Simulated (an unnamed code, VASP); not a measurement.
# Ga4As3N: VASP beside the unnamed code

```
CELL_PARAMETERS angstrom
5.19508 0.00000 0.00000
0.00000 5.19508 0.00000
0.00000 0.00000 5.19508
ATOMIC_POSITIONS crystal
Ga 0.00000 0.50000 0.50000
Ga 0.50000 0.50000 0.00000
Ga 0.00000 0.00000 0.00000
Ga 0.50000 0.00000 0.50000
As 0.50000 0.00000 0.00000
As 0.00000 0.00000 0.50000
As 0.00000 0.50000 0.00000
N 0.50000 0.50000 0.50000
```

Alike in both runs: functional PBE; k mesh 8 × 8 × 8; occupations gaussian, width 0.1 eV; no spin polarisation.

The unnamed code relaxed the structure, and its values are those at the end. VASP's run is a single point on that final structure, the one shown.

|  | VASP | unnamed code |
| --- | --- | --- |
| version | VASP 6.6.1 | unnamed code |
| potentials or method | VASP PAW PBE potentials, release 64 (Ga_d, As, N) | scalar-relativistic, plane waves, PAW |
| plane-wave cutoff (eV) | 520 | 420 |
| valence electrons in the cell | 72 | 102 |

|  | VASP | unnamed code | unnamed code less VASP |
| --- | --- | --- | --- |
| gap on the k mesh at the Fermi level (eV) | none | none | - |
| pressure (GPa) | 0.2 | 0.0 | -0.24 |

A gap of «none» marks a metal or a gap that the smearing closes. With one functional, cell and mesh, what is left measures potentials, basis and numerics. VASP's potentials hold 72 valence electrons a cell and the unnamed code's 102, so a difference there can come from the potentials and not from the codes.

Cost of the runs:

- unnamed code: 45 s of wall time on 1 thread of an Intel Xeon Platinum 8488C (Sapphire Rapids), started by `dft run input.yaml --threads 1 --pin off --max-ram 2560MiB --backend cpu --events-out ev --progress --plain --runs-dir out`.

Each run was timed once on a host shared with other jobs, which can slow it. The unnamed code's time covers its whole relaxation, of 3 steps. The unnamed code was a development build.
